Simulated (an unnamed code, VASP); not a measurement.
## Ag in VASP and in the unnamed code

```
Ag
1.0
     2.89579    0.00000    0.00000
    -1.44789    2.50783    0.00000
     0.00000    0.00000   10.03322
Ag
4
Direct
  0.33333 0.66667 0.25000
  0.66667 0.33333 0.75000
  0.00000 0.00000 0.00000
  0.00000 0.00000 0.50000
```

Change from the starting cell: volume scaled by 1.01, PAW files.

Alike in both runs: task electric field gradients; functional LDA; k mesh 14 × 14 × 4; occupations fermi-dirac, width 0.08 eV; no spin polarisation.

```csv
,VASP,unnamed code
version,VASP 6.6.1,unnamed code
potentials or method,"VASP PAW LDA potentials, release 64 (Ag)","PAW with the unnamed code's default frozen-core files, scalar-relativistic"
plane-wave cutoff (eV),520,420
valence electrons in the cell,44,76
```

VASP gave:

- pressure (GPa): -11.7
- traceless stress, the component that is largest in VASP (GPa): -2.33
- size of Vzz on the site where it differs most (V/Å²): 9.7

**Question.** Estimate the unnamed code's values.

**Answer.** Pressure (GPa): -11.9; traceless stress, the component that is largest in VASP (GPa): -2.30; size of Vzz on the site where it differs most (V/Å²): 3.9.

LDA's correlation is that of Perdew and Zunger in VASP and of Perdew and Wang (1992) in the unnamed code. VASP's potentials hold 44 valence electrons a cell and the unnamed code's 76, so a difference there can come from the potentials and not from the codes.

Cost of the runs:

- unnamed code: 9.1 s of wall time on 1 thread of an Arm Neoverse V2, started by `dft run input.yaml --threads 1 --pin off --max-ram 6144MiB --backend cpu --events-out ev --progress --plain --runs-dir out`.

Each run was timed once on a host shared with other jobs, which can slow it. A run may also have computed things that aren't shown. The unnamed code was a development build. These times show the scale of the cost.
